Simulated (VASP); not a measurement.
Runs of VASP 6.6.1 on C. The structure is that of space group P6_3/mmc (No. 194), or close to it. The cells are those of the table. 

```csv
level,cell,k mesh,cutoff (eV),smearing,grid for exact exchange (PRECFOCK),share of exact exchange,screening parameter,gap on the mesh (eV),pressure (GPa)
PBE,"a = 2.467, b = 2.467, c = 8.527 Å, angles 90.0, 90.0, 120.0°, 4 atoms",7 × 7 × 2,600,fermi-dirac 0.05 eV,-,-,-,-,-0.1
PBE,"a = 2.467, b = 2.467, c = 8.527 Å, angles 90.0, 90.0, 120.0°, 4 atoms",15 × 15 × 4,600,fermi-dirac 0.1 eV,-,-,-,none,0.0
PBE,"a = 2.467, b = 2.467, c = 8.527 Å, angles 90.0, 90.0, 120.0°, 4 atoms",15 × 15 × 4,600,fermi-dirac 0.3 eV,-,-,-,none,0.1
HSE06,"a = 2.467, b = 2.467, c = 8.527 Å, angles 90.0, 90.0, 120.0°, 4 atoms",8 × 8 × 2,520,fermi-dirac 0.1 eV,Normal,0.25,0.2079 1/Å,-,(b)
PBE,"a = 2.467, b = 2.467, c = 8.516 Å, angles 90.0, 90.0, 120.0°, 4 atoms",14 × 14 × 4,600,fermi-dirac 0.05 eV,-,-,-,-,0.0
PBE,"a = 2.467, b = 2.467, c = 8.527 Å, angles 90.0, 90.0, 120.0°, 4 atoms",4 × 4 × 1,600,fermi-dirac 0.05 eV,-,-,-,-,(a)
PBE,"a = 2.467, b = 2.467, c = 8.527 Å, angles 90.0, 90.0, 120.0°, 4 atoms",2 × 2 × 1,600,fermi-dirac 0.05 eV,-,-,-,-,10.6
PBE0,"a = 2.467, b = 2.467, c = 8.527 Å, angles 90.0, 90.0, 120.0°, 4 atoms",8 × 8 × 2,520,fermi-dirac 0.1 eV,Normal,0.25,-,-,-4.3
```

Alike in all rows: task single point; potentials or basis VASP PAW PBE potentials, release 64 (C); no spin polarisation.

Q: Fill in the values left out.

A: (a) -0.3; (b) -4.2.

Caveats: some runs use coarse meshes; this functional lacks dispersion, which binds layers or chains, so the pressure and a relaxed spacing across them are unreliable; the stress differs along the axes, from -6 to -0 GPa (at least some runs); the PAW data sets were made with another functional, which shifts forces and pressure a little (at least some runs); so wide a smearing shifts energies and pressures (at least some runs).

A gap of «none» marks levels without a gap at the run's occupations.

Wall times with 4 atoms in the input: PBE single point (6 runs), 4.4 to 79 s each; PBE0 single point, 27 min; HSE06 single point, 32 min. They ran on one MPI rank of various AMD EPYC and Intel Xeon processors. Launch command: `mpirun -np 1 vasp_std > vasp.out`. This isn't a like-for-like benchmark. The hosts were shared with other jobs, which can slow a run.
